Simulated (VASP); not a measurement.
Write the native input for VASP 6.6.1 that does the following.

| Quantity | Value |
| --- | --- |
| Task | single point |
| Functional | PBE |
| Potentials or basis | VASP PAW PBE potentials, release 64 (In_d, Ga_d, P) |
| Cutoff | 520 eV |
| k mesh | 10 × 10 × 4 |
| Occupations | gaussian, width 0.1 eV |
| Spin | no spin polarisation |
| Dipole correction | no |
| Further INCAR settings | ALGO = Fast; EDIFF = 1e-06; NBANDS = 46 |

The structure of InGa3P4 lies in POSCAR:

```
InGa3P4
1.0
    3.7300882880      0.0000000000      0.0000000000
    0.0000000000      3.7300882880      0.0000000000
    0.0000000000      0.0000000000     10.5242015288
In Ga P
1 3 4
Direct
    0.5000000000      0.5000000000      0.5000000000
    0.0000000000      0.0000000000      0.7553832196
    0.0000000000      0.0000000000      0.2446167804
    0.5000000000      0.5000000000      0.0000000000
    0.0000000000      0.0000000000      0.5000000000
    0.5000000000      0.5000000000      0.2371153909
    0.0000000000      0.0000000000      0.0000000000
    0.5000000000      0.5000000000      0.7628846091
```

One way to write it, as run:

INCAR

```
ALGO     = Fast           # electronic algorithm
EDIFF    = 1E-6           # SCF threshold, eV
ENCUT    = 520            # plane-wave cutoff, eV
GGA      = PE             # functional
ISIF     = 2              # what is computed and relaxed
ISMEAR   = 0              # smearing method
LASPH    = T              # aspherical terms in the spheres
LCHARG   = F              # write CHGCAR
LREAL    = F              # projectors in reciprocal space
LWAVE    = F              # write WAVECAR
NBANDS   = 46             # bands
NELM     = 60             # most SCF steps
PREC     = Accurate       # precision mode
SIGMA    = 0.1            # smearing width, eV
```

KPOINTS

```
k-points
0
Gamma
  10 10 4
```

Potentials or basis: VASP PAW PBE potentials, release 64 (In_d, Ga_d, P).

Command:

```sh
$ cat potpaw_PBE.64/In_d/POTCAR potpaw_PBE.64/Ga_d/POTCAR potpaw_PBE.64/P/POTCAR > POTCAR
$ mpirun -np 1 vasp_std > vasp.out
```

Results of the run:

```
Pressure               : 0.3 GPa
Largest force          : 0.004 eV/Å
Band gap on the k mesh : zero (bands 36 and 37 overlap by 2.87 eV)
```

Caveat: spin-orbit coupling is left out, which moves the levels of the heavy elements.

Run time: 11 min on 1 thread of Oxide Virtual Turin-like Processor, with other jobs on the host, peak memory 0.45 GiB.
